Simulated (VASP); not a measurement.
Input of a VASP 6.6.1 run:

The input INCAR:

```
PREC = Accurate ; ENCUT = 1340
EDIFF = 1E-6 ; ISMEAR = 0
SIGMA = 0.01 ; LREAL = False
LASPH = True ; NELM = 120
ALGO = Normal ; ISIF = 2
LWAVE = False ; LCHARG = True
GGA = PE ; LELF = True
LVHAR = True ; NBANDS = 28
GGA_COMPAT = False
```

Contents of KPOINTS:

```
regular mesh
0
Gamma
  6 6 6
```

Contents of POSCAR:

```
BaTiO3
1.0
    2.8399983158      1.6396737921      2.3313532671
   -2.8399983158      1.6396737921      2.3313532671
    0.0000000000     -3.2793475843      2.3313532671
Ba Ti O
1 1 3
Direct
   -0.0032057792     -0.0032057792     -0.0032057792
    0.4833346603      0.4833346603      0.4833346603
    0.5098255442      0.5098255442      0.0194200304
    0.0194200304      0.5098255442      0.5098255442
    0.5098255442      0.0194200304      0.5098255442
```

Potentials or basis: VASP PAW PBE potentials, release 64 (Ba_sv, Ti_sv, O_h).

Launch:

```console
$ cat potpaw_PBE.64/Ba_sv/POTCAR potpaw_PBE.64/Ti_sv/POTCAR potpaw_PBE.64/O_h/POTCAR > POTCAR
$ mpirun -np 1 vasp_std > vasp.out
```

Question: Estimate the band gap on the k mesh.

Answer: 2.46 eV (least direct gap 2.91 eV).

Question: What does it give for the largest force?

Answer: 0.110 eV/Å.

Question: Estimate the pressure.

Answer: 4.7 GPa.

Stress tensor (GPa, compression positive):
```
4.72 0.00 0.00
0.00 4.72 0.00
0.00 0.00 4.56
```

Caveat: the cell stands under pressure; spin-orbit coupling is left out, which moves the levels of the heavy elements. A k mesh can miss the band edges.

Run time: the PBE single point behind this (5 atoms in its input) took 3 min of wall time on one MPI rank of AMD EPYC 7R13 (Zen 3). The host was shared with other jobs.
